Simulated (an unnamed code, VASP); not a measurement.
SnO in VASP and in the unnamed code

Contents of INCAR:

```
  ALGO = Normal
  EDIFF = 1E-6
  ENCUT = 520
  GGA = PS
  ISIF = 2
  ISMEAR = 0
  LASPH = T
  LCHARG = F
  LREAL = F
  LWAVE = F
  NBANDS = 28
  NELM = 100
  PREC = Accurate
  SIGMA = 0.15
```

The input KPOINTS:

```
k-points
0
Gamma
  12 12 10
```

POSCAR

```
SnO
1.0
    3.9034788832      0.0000000000      0.0000000000
    0.0000000000      3.9034788832      0.0000000000
    0.0000000000      0.0000000000      4.8733531343
Sn O
2 2
Direct
    0.0000000000      0.5000000000      0.2425296443
    0.5000000000      0.0000000000      0.7574703557
    0.0000000000      0.0000000000      0.0000000000
    0.5000000000      0.5000000000      0.0000000000
```

Input for the unnamed code:

```yaml
crystal:
  lattice:
    - [3.9034788832, 0.0, 0.0]
    - [0.0, 3.9034788832, 0.0]
    - [0.0, 0.0, 4.8733531343]
  atoms:
    - { symbol: Sn, position: [0.0, 0.5, 0.2425296443] }
    - { symbol: Sn, position: [0.5, 0.0, 0.7574703557] }
    - { symbol: O, position: [0.0, 0.0, 0.0] }
    - { symbol: O, position: [0.5, 0.5, 0.0] }
basis:
  ecutwfc: 520.0
kpoints:
  mp_grid: { grid: [12, 12, 10] }
hamiltonian:
  xc: pbesol
scf:
  occupations: { method: gaussian, width: 0.15 }
output:
  forces: true
  stress: true
  eigenvalues: true
  write_density: true
  write_potential: true
  elf: true
  volumetric_format: npy
```

Alike in both runs: task single point; functional PBEsol; k mesh 12 × 12 × 10; occupations gaussian, width 0.15 eV; no spin polarisation.

|  | VASP | unnamed code |
| --- | --- | --- |
| version | VASP 6.6.1 | unnamed code |
| potentials or method | VASP PAW PBE potentials, release 64 (Sn_d, O) | scalar-relativistic, plane waves, PAW |
| plane-wave cutoff (eV) | 520 | 520 |
| valence electrons in the cell | 40 | 40 |

The unnamed code gave:

* gap on the k mesh at the Fermi level (eV): 0.17
* least direct gap on the mesh (eV): 1.91
* pressure (GPa): -6.3
* traceless stress, the component that is largest in VASP (GPa): 0.91
* rms of the force components (eV/Å): 0.382

Q: What did VASP give for the same quantities?

A: gap on the k mesh at the Fermi level (eV): 0.17; least direct gap on the mesh (eV): 1.90; pressure (GPa): -6.1; traceless stress, the component that is largest in VASP (GPa): 0.92; rms of the force components (eV/Å): 0.352.

VASP's potentials were made for PBE, not for PBEsol. Atom by atom the forces differ by 0.031 eV/Å (rms over components).

Time and hardware:

|  | VASP | unnamed code |
| --- | --- | --- |
| wall time | not given | 25 s |
| run on | 1 core | 1 thread |
| processor | Intel Xeon Platinum 8259CL (Skylake/Cascade Lake) | Intel Xeon Platinum 8259CL (Skylake/Cascade Lake) |
| launch command | `mpirun -np 1 vasp_std > vasp.out` | `dft run input.yaml --threads 1 --pin off --max-ram 2048MiB --backend cpu --events-out ev --progress --plain --runs-dir out` |

Each time is that of a single run on a host shared with other jobs, which can slow it. A run may also have computed things that aren't shown. The unnamed code was a development build. These times show the scale of the cost.
